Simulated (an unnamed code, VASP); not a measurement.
ReP in VASP and in the unnamed code

```xyz
2
Lattice="0.0000 2.4128 2.4128 2.4128 0.0000 2.4128 2.4128 2.4128 0.0000" Properties=species:S:1:pos:R:3 pbc="T T T"
Re    2.4128    2.4128    2.4128
P     0.0000    0.0000    0.0000
```

Alike in both runs: task single point; functional r2SCAN; k mesh 12 × 12 × 12; occupations gaussian, width 0.05 eV; no spin polarisation.

|  | VASP | unnamed code |
| --- | --- | --- |
| version | VASP 6.6.1 | unnamed code |
| potentials or method | VASP PAW PBE potentials, release 64 (Re, P) | scalar-relativistic, plane waves, PAW |
| plane-wave cutoff (eV) | 520 | 500 |
| valence electrons in the cell | 12 | 20 |

```csv
,VASP,unnamed code,unnamed code less VASP
gap on the k mesh at the Fermi level (eV),none,none,-
pressure (GPa),11.8,10.2,-1.52
```

VASP's potentials were made for PBE, not for r2SCAN. A gap of «none» marks a metal or a gap that the smearing closes. With one functional, cell and mesh, what is left measures potentials, basis and numerics. VASP's potentials hold 12 valence electrons a cell and the unnamed code's 20, so a difference there can come from the potentials and not from the codes.

Spin-orbit coupling is off throughout.

Cost of the runs:

|  | VASP | unnamed code |
| --- | --- | --- |
| wall time | not given | 2.5 s |
| run on | 1 core | 2 threads |
| processor | Intel Xeon 6975P-C (Granite Rapids) | Arm Neoverse V1 |
| launch command | `mpirun -np 1 vasp_std > vasp.out` | `dft run input.yaml --threads 2 --pin off --max-ram 2662MiB --backend cpu --events-out ev --progress --plain --runs-dir out` |

Each run was timed once on a shared host, so it is rough. A time includes anything else that the run computed. The unnamed code was a development build. These times show the scale of the cost.
